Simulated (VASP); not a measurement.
# TiN (Fm-3m) in VASP: notebook, part 3 of 3

VASP 6.6.1. Earlier steps stand in the parts before.

## 4. Relaxation of cell and atoms, LDA

This run uses another cell than the first one, of 9.33 Å³/atom.

The input, INCAR:

```
SYSTEM = TiN
PREC     = Accurate       ! precision mode
ENCUT    = 600            ! plane-wave cutoff, eV
EDIFF    = 1E-7           ! SCF threshold, eV
ISMEAR   = 0              ! smearing method
SIGMA    = 0.1            ! smearing width, eV
LREAL    = .False.        ! projectors in reciprocal space
LASPH    = .True.         ! aspherical terms in the spheres
NELM     = 120            ! most SCF steps
ALGO     = Normal         ! electronic algorithm
ISIF     = 3              ! what is computed and relaxed
LWAVE    = .False.        ! write WAVECAR
LCHARG   = .False.        ! write CHGCAR
IBRION   = 2              ! ionic algorithm
NSW      = 100            ! ionic steps
EDIFFG   = -0.05          ! ionic threshold
GGA_COMPAT= .False.      
NELMIN   = 4
```

The input, KPOINTS:

```
regular mesh
0
Gamma
  8 8 8
  0 0 0
```

The input, POSCAR:

```
TiN
1.0
    0.0000000000      2.1050000000      2.1050000000
    2.1050000000      0.0000000000      2.1050000000
    2.1050000000      2.1050000000      0.0000000000
Ti N
1 1
Direct
    0.0000000000      0.0000000000      0.0000000000
    0.5000000000      0.5000000000      0.5000000000
```

Potentials or basis: VASP PAW LDA potentials, release 64 (Ti_sv, N).

Run with:

```
> cat potpaw_LDA.64/Ti_sv/POTCAR potpaw_LDA.64/N/POTCAR > POTCAR
> mpirun -np 1 vasp_std > vasp.out
```

OUTCAR:

```text
SYSTEM = TiN
   PREC = Accurate
   ENCUT = 600
   EDIFF = 1E-7
   ISMEAR = 0
   LREAL = .False.
   LASPH = .True.
   NELM = 120
   ISIF = 3
   IBRION = 2
   NSW = 100
   EDIFFG = -0.05
   NELMIN = 4

 ion  position               nearest neighbor table
   1  0.000  0.000  0.000-   2 2.10   2 2.10   2 2.10   2 2.10   2 2.10   2 2.10
   2  0.500  0.500  0.500-   1 2.10   1 2.10   1 2.10   1 2.10   1 2.10   1 2.10

  LATTYP: Found a face centered cubic cell.
 ALAT       =     4.2100000000

  Lattice vectors:

 A1 = (   0.0000000000,   2.1050000000,   2.1050000000)
 A2 = (   2.1050000000,   0.0000000000,   2.1050000000)
 A3 = (   2.1050000000,   2.1050000000,   0.0000000000)

Analysis of symmetry for initial positions (statically):
=====================================================================
 Subroutine PRICEL returns:
 Original cell was already a primitive cell.

 Routine SETGRP: Setting up the symmetry group for a
 face centered cubic supercell.

 Subroutine GETGRP returns: Found 48 space group operations
 (whereof 48 operations were pure point group operations)
 out of a pool of 48 trial point group operations.

The static configuration has the point symmetry O_h .

Analysis of symmetry for dynamics (positions and initial velocities):
=====================================================================
 Subroutine PRICEL returns:
 Original cell was already a primitive cell.

 Routine SETGRP: Setting up the symmetry group for a
 face centered cubic supercell.

 Subroutine GETGRP returns: Found 48 space group operations
 (whereof 48 operations were pure point group operations)
 out of a pool of 48 trial point group operations.

The dynamic configuration has the point symmetry O_h .

 Subroutine INISYM returns: Found 48 space group operations
 (whereof 48 operations are pure point group operations),
 and found     1 'primitive' translations

----------------------------------------------------------------------------------------

                                     Primitive cell

  volume of cell :      18.6546

  direct lattice vectors                    reciprocal lattice vectors
     0.000000000  2.105000000  2.105000000    -0.237529691  0.237529691  0.237529691
     2.105000000  0.000000000  2.105000000     0.237529691 -0.237529691  0.237529691
     2.105000000  2.105000000  0.000000000     0.237529691  0.237529691 -0.237529691

  length of vectors
     2.976919549  2.976919549  2.976919549     0.411413493  0.411413493  0.411413493

  position of ions in fractional coordinates (direct lattice)
     0.000000000  0.000000000  0.000000000
     0.500000000  0.500000000  0.500000000

  ion indices of the primitive-cell ions
   primitive index   ion index
                 1           1
                 2           2

----------------------------------------------------------------------------------------

 KPOINTS: regular mesh

Automatic generation of k-mesh.
 Grid dimensions read from file:
 generate k-points for:    8    8    8

 Generating k-lattice:

  Cartesian coordinates                     Fractional coordinates (reciprocal lattice)
    -0.029691211  0.029691211  0.029691211     0.125000000  0.000000000  0.000000000
     0.029691211 -0.029691211  0.029691211     0.000000000  0.125000000  0.000000000
[... 52 lines left out ...]
   ISPIN  =      1    spin polarized calculation?
   LNONCOLLINEAR =      F non collinear calculations
   LSORBIT =      F    spin-orbit coupling
   LASPH  =      T    aspherical Exc in radial PAW
   ENCUT  =  600.0 eV  44.10 Ry    6.64 a.u.   5.95  5.95  5.95*2*pi/ulx,y,z
   NELM   =    120;   NELMIN=  4; NELMDL= -5     # of ELM steps
   EDIFF  = 0.1E-06   stopping-criterion for ELM
   LREAL  =      F    real-space projection
   EDIFFG = -.5E-01   stopping-criterion for IOM
   NSW    =    100    number of steps for IOM
   IBRION =      2    ionic relax: 0-MD 1-quasi-New 2-CG
   NFREE  =      1    steps in history (QN), initial steepest desc. (CG)
   ISIF   =      3    stress and relaxation
   ISYM   =      2    0-nonsym 1-usesym 2-fastsym
   POTIM  = 0.5000    time-step for ionic-motion
   TEBEG  =    0.0;   TEEND  =   0.0 temperature during run
   PSTRESS=    0.0 pullay stress
   NELECT =      17.0000    total number of electrons
   NUPDOWN=      -1.0000    fix difference up-down
   EMIN   =  10.00;   EMAX   =-10.00  energy-range for DOS
   EFERMI =   0.00;   METHOD = LEGACY
   ISMEAR =     0;   SIGMA  =   0.10  broadening in eV -4-tet -1-fermi 0-gaus
   EFERMI_NEDOS =   21; number of points for ismear=-14 and -15
   IALGO  =     38    algorithm
   IMIX   =      4    mixing-type and parameters
     AMIX     =   0.40;   BMIX     =  1.00
     AMIX_MAG =   1.60;   BMIX_MAG =  1.00
  volume/ion in A,a.u.               =       9.33        62.94
  Fermi-wavevector in a.u.,A,eV,Ry     =   1.587190  2.999355 34.275436  2.519173
  Thomas-Fermi vector in A             =   2.686386
   LORBIT       =      0    0 simple, 1 ext, 2 COOP (PROOUT), +10 PAW based schemes
   GGA     = CA    functional components
   LHFCALC =     F    Hartree Fock is set to
   AEXX    =    0.0000 exact exchange contribution
   IVDW    =     0    specifies the selected vdW correction
   LEPSILON=     F    determine dielectric tensor
   LRPA    =     F    only Hartree local field effects (RPA)
 conjugate gradient relaxation of ions
 non-spin polarized calculation
 Gauss-broadening in eV      SIGMA  =   0.10
  energy-cutoff  :      600.00
  volume of cell :       18.65
 maximum number of plane-waves:       636
   NGX = 11   NGY = 11   NGZ = 11

--------------------------------------- Ionic step        1  -------------------------------------------

 number of electron      16.9999998 magnetization

 Free energy of the ion-electron system (eV)
  ---------------------------------------------------
  ext. energy  EPLUGINS =         0.00000000
  ---------------------------------------------------
  free energy    TOTEN  =       -21.65299983 eV

  energy without entropy =      -21.64452821  energy(sigma->0) =      -21.64876402

------------------------ aborting loop because EDIFF is reached ----------------------------------------

  FORCE on cell =-STRESS in cart. coord.  units (eV):
  Direction    XX          YY          ZZ          XY          YZ          ZX
  --------------------------------------------------------------------------------------
  -------------------------------------------------------------------------------------
  Total       -0.8310776     -0.8310776     -0.8310776      0.0000000      0.0000000      0.0000000
  in kB      -71.3782420    -71.3782420    -71.3782420      0.0000000      0.0000000      0.0000000
  external PRESSURE =     -71.3782420 kB  Pullay stress =       0.0000000 kB
[... 59 lines left out ...]
--------------------------------------- Ionic step        3  -------------------------------------------

 number of electron      16.9999996 magnetization

 Free energy of the ion-electron system (eV)
  ---------------------------------------------------
  ext. energy  EPLUGINS =         0.00000000
  ---------------------------------------------------
  free energy    TOTEN  =       -21.66294363 eV

  energy without entropy =      -21.65451357  energy(sigma->0) =      -21.65872860

 E-fermi :  11.8279     XC(G=0): -13.6250

 val. band max:       11.8211722679   @ k =   0.3750   0.1250   0.0000
 cond. band min:      11.8525330723   @ k =  -0.3750   0.3750   0.1250
 fundamental gap:      0.0313608044
 Fermi energy:        11.8279223021

 k-point     1 :       0.0000    0.0000    0.0000
  band No.  band energies     occupation
      1     -45.2569      2.00000
      2     -21.5766      2.00000
      3     -21.5766      2.00000
      4     -21.5766      2.00000
      5      -5.3024      2.00000
      6       9.7493      2.00000
      7       9.7493      2.00000
      8       9.7493      2.00000
      9      11.1323      2.00000
     10      11.1323      2.00000
     11      11.1323      2.00000
     12      12.4167      0.00000
[... 331 lines left out ...]
 k-point    24 :      -0.3750    0.2500    0.1250
  band No.  band energies     occupation
      1     -45.1098      2.00000
      2     -22.2389      2.00000
      3     -21.8396      2.00000
      4     -21.7094      2.00000
      5      -2.9576      2.00000
      6       4.4756      2.00000
      7       6.1889      2.00000
      8       6.4840      2.00000
      9      12.9309      0.00000
     10      13.2895      0.00000
     11      14.2372      0.00000
     12      16.4226      0.00000

 [... further k-points ...]

------------------------ aborting loop because EDIFF is reached ----------------------------------------

  FORCE on cell =-STRESS in cart. coord.  units (eV):
  Direction    XX          YY          ZZ          XY          YZ          ZX
  --------------------------------------------------------------------------------------
  -------------------------------------------------------------------------------------
  Total       -0.0081136     -0.0081136     -0.0081136      0.0000000     -0.0000000     -0.0000000
  in kB       -0.7133994     -0.7133994     -0.7133994      0.0000000     -0.0000000     -0.0000000
  external PRESSURE =      -0.7133994 kB  Pullay stress =       0.0000000 kB
[... 17 lines left out ...]
  FREE ENERGIE OF THE ION-ELECTRON SYSTEM (eV)
  ---------------------------------------------------
  free  energy   TOTEN  =       -21.6629436312 eV

  energy  without entropy=      -21.6545135683  energy(sigma->0) =      -21.65872860

 reached required accuracy - stopping structural energy minimisation
```

It took 14 s on 1 thread of Intel Xeon 8481C, shared host; peak memory 0.14 GiB.

Results:

* Free energy: -21.6629 eV
* Relaxed volume: 9.11 Å³/atom
* Relaxed cell: a = 2.954 Å, b = 2.954 Å, c = 2.954 Å, α = 60.00°, β = 60.00°, γ = 60.00°
* Space group after relaxing (to 0.1 Å): Fm-3m (No. 225)
* Energy gained by relaxing: 5.0 meV/atom
* Ionic steps: 3
* Pressure after relaxing: -0.1 GPa
* Band gap on the k mesh: zero (an odd number of electrons rules out a gap without spin polarisation)

The path:
| step | energy change (eV) | largest force (eV/Å) | pressure (GPa) | volume (Å³) |
| --- | --- | --- | --- | --- |
| 1 | 0.0000 | 0.0000 | -7.14 | 18.65 |
| 2 | 0.0154 | 0.0000 | 12.66 | 17.56 |
| 3 | -0.0099 | 0.0000 | -0.07 | 18.22 |

Final structure:
```
Ti N
1.0
     0.00000    2.08860    2.08860
     2.08860    0.00000    2.08860
     2.08860    2.08860    0.00000
Ti N
1 1
Direct
  0.00000 0.00000 0.00000
  0.50000 0.50000 0.50000
```

Levels at points of the mesh, in eV from the Fermi level:
```tsv
k point	band 7	band 8	band 9	band 10	band 11	band 12
(0.00, 0.00, 0.00)	-2.08	-2.08	-0.70	-0.70	-0.70	0.59
(0.50, 0.00, 0.00)	-5.74	-5.74	1.80	1.80	2.53	6.11
(0.50, 0.50, 0.00)	-3.32	-3.27	-3.27	1.74	2.57	2.57
```

Caveat: an odd number of electrons without spin polarisation forces a metal; a magnetic or distorted state may lie lower.

## 5. The runs side by side

| task | cell | k mesh | gap on the mesh (eV) | pressure (GPa) | relaxed volume (Å³/atom) |
| --- | --- | --- | --- | --- | --- |
| relaxation of cell and atoms | relaxed from a = 2.951 Å, angles 60.0°, 2 atoms | 18 × 18 × 18 | none | 0.0 | 9.10 |
| single point | a = 2.950 Å, angles 60.0°, 2 atoms | 18 × 18 × 18 | none | 1.0 | - |
| relaxation of cell and atoms | relaxed from a = 2.977 Å, angles 60.0°, 2 atoms | 8 × 8 × 8 | none | -0.1 | 9.11 |

Alike in all rows: level LDA; potentials or basis VASP PAW LDA potentials, release 64 (Ti_sv, N); no spin polarisation; cutoff (eV) 600; smearing gaussian 0.1 eV.

Caveats: an odd number of electrons without spin polarisation forces a metal; a magnetic or distorted state may lie lower.

Total energies depend on the potentials used, so only differences within one code and one set of settings carry meaning.

The gap in the log of VASP goes by the Fermi energy; the results here count the filled bands.